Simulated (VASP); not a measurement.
Crystal: SbP5.

```
CELL_PARAMETERS angstrom
5.83321 0.00000 0.00000
-2.91660 5.05171 0.00000
0.00000 0.00000 4.79062
ATOMIC_POSITIONS crystal
Sb 0.00000 0.00000 0.00000
P 0.50000 0.00000 0.50000
P 0.50000 0.50000 0.50000
P 0.00000 0.50000 0.50000
P 0.33333 0.66667 0.00000
P 0.66667 0.33333 0.00000
```

The cell was generated, and may not be a known phase.

- Program: VASP 6.6.1
- Task: relaxation of cell and atoms
- Functional: PBE
- Potentials or basis: VASP PAW PBE potentials, release 64 (Sb, P)
- Cutoff: 600 eV
- k mesh: 3 × 3 × 4
- Occupations: gaussian, width 0.1 eV
- Spin: no spin polarisation

At the start: pressure -13.0 GPa; volume 23.53 Å³/atom.

Problem. Where does the relaxation end?

Solution. Over 10 steps the energy falls by 343.3 meV/atom and the volume is 16.98 Å³/atom (-27.8 %); space group P6/mmm (No. 191, to 0.1 Å) before and after.

The path:
| step | energy change (eV) | largest force (eV/Å) | pressure (GPa) | volume (Å³) |
| --- | --- | --- | --- | --- |
| 1 | 0.0000 | 0.0000 | -13.00 | 141.17 |
| 2 | -2.0183 | 0.0000 | -1.56 | 105.63 |
| 3 | -2.0291 | 0.0000 | -0.25 | 103.67 |
| 4 | -2.0289 | 0.0000 | 0.22 | 103.00 |
| 5 | -2.0353 | 0.0000 | -0.12 | 102.83 |
| 6 | -2.0591 | 0.0000 | -0.39 | 102.31 |
| 7 | -2.0587 | 0.0000 | -0.27 | 102.13 |
| 8 | -2.0596 | 0.0000 | -0.35 | 102.24 |
| 9 | -2.0583 | 0.0000 | 0.35 | 101.18 |
| 10 | -2.0599 | 0.0000 | -0.14 | 101.90 |

Final structure:
```cif
data_structure
_symmetry_space_group_name_H-M 'P 1'
_symmetry_Int_Tables_number 1
_cell_length_a 5.2432
_cell_length_b 5.2432
_cell_length_c 4.2803
_cell_angle_alpha 90.000
_cell_angle_beta 90.000
_cell_angle_gamma 120.000
_cell_volume 101.90
loop_
_atom_site_label
_atom_site_type_symbol
_atom_site_fract_x
_atom_site_fract_y
_atom_site_fract_z
_atom_site_occupancy
Sb1 Sb 0.00000 0.00000 0.00000 1
P1 P 0.50000 0.00000 0.50000 1
P2 P 0.50000 0.50000 0.50000 1
P3 P 0.00000 0.50000 0.50000 1
P4 P 0.33333 0.66667 0.00000 1
P5 P 0.66667 0.33333 0.00000 1
```

Caveat: the k points lie up to 0.46 Å⁻¹ apart in the final cell, too coarse for converged energies and pressures of a metal; the volume moved by over 15 % at a fixed basis, so the end points are rough.

The PBE cell relaxation behind this (6 atoms in its input) took 1.7 min of wall time on one MPI rank of Intel Xeon 6975P-C (Granite Rapids). Launch command: `mpirun -np 1 vasp_std > vasp.out`. The host was shared with other jobs.
